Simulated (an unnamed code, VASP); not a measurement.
## Ga2O3 in VASP and in the unnamed code

```xyz
10
Lattice="6.1070 -1.5186 0.0000 6.1070 1.5186 0.0000 -1.3860 0.0000 5.6300" Properties=species:S:1:pos:R:3 pbc="T T T"
Ga    0.0041    0.0000    4.4736
Ga   10.8240    0.0000    1.1564
Ga    7.6096    0.0000    1.7679
Ga    3.2184    0.0000    3.8621
O     1.8570    0.0000    0.6182
O     8.9710    0.0000    5.0118
O     1.3361    0.0000    3.1708
O     9.4919    0.0000    2.4592
O     5.7013    0.0000    1.4447
O     5.1267    0.0000    4.1853
```

Alike in both runs: task single point; functional PBE; k mesh 8 × 8 × 4; no spin polarisation.

|  | VASP | unnamed code |
| --- | --- | --- |
| version | VASP 6.6.1 | unnamed code |
| potentials or method | VASP PAW PBE potentials, release 64 (Ga_d, O), cutoff 600 eV | plane waves, PAW |
| occupations | gaussian, width 0.01 eV | fixed |
| valence electrons in the cell | 88 | 88 |

The unnamed code gave:

- gap on the k mesh at the Fermi level (eV): 2.44

Task: Estimate VASP's values.

Result: gap on the k mesh at the Fermi level (eV): 2.42.
